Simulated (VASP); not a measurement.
Here is a VASP 6.6.1 calculation.

INCAR

```
PREC = Accurate
ENCUT = 520
EDIFF = 1E-6
ISMEAR = -1
SIGMA = 0.03
LREAL = False
LASPH = True
NELM = 80
ALGO = Normal
ISIF = 2
LWAVE = False
LCHARG = False
GGA = PE
NBANDS = 12
```

Contents of KPOINTS:

```
regular mesh
0
Gamma
  12 12 12
```

File POSCAR:

```
Y
1.0
    0.0000000000      2.4890064356      2.4890064356
    2.4890064356      0.0000000000      2.4890064356
    2.4890064356      2.4890064356      0.0000000000
Y
1
Direct
    0.0000000000      0.0000000000      0.0000000000
```

Potentials or basis: VASP PAW PBE potentials, release 64 (Y_sv).

Command:

```console
$ cat potpaw_PBE.64/Y_sv/POTCAR > POTCAR
$ mpirun -np 1 vasp_std > vasp.out
```

Problem. Estimate the pressure.

Solution. 2.0 GPa.

Timing: the PBE single point behind this took 22 s on one MPI rank of Intel Xeon 6975P-C (Granite Rapids). The host was shared with other jobs.
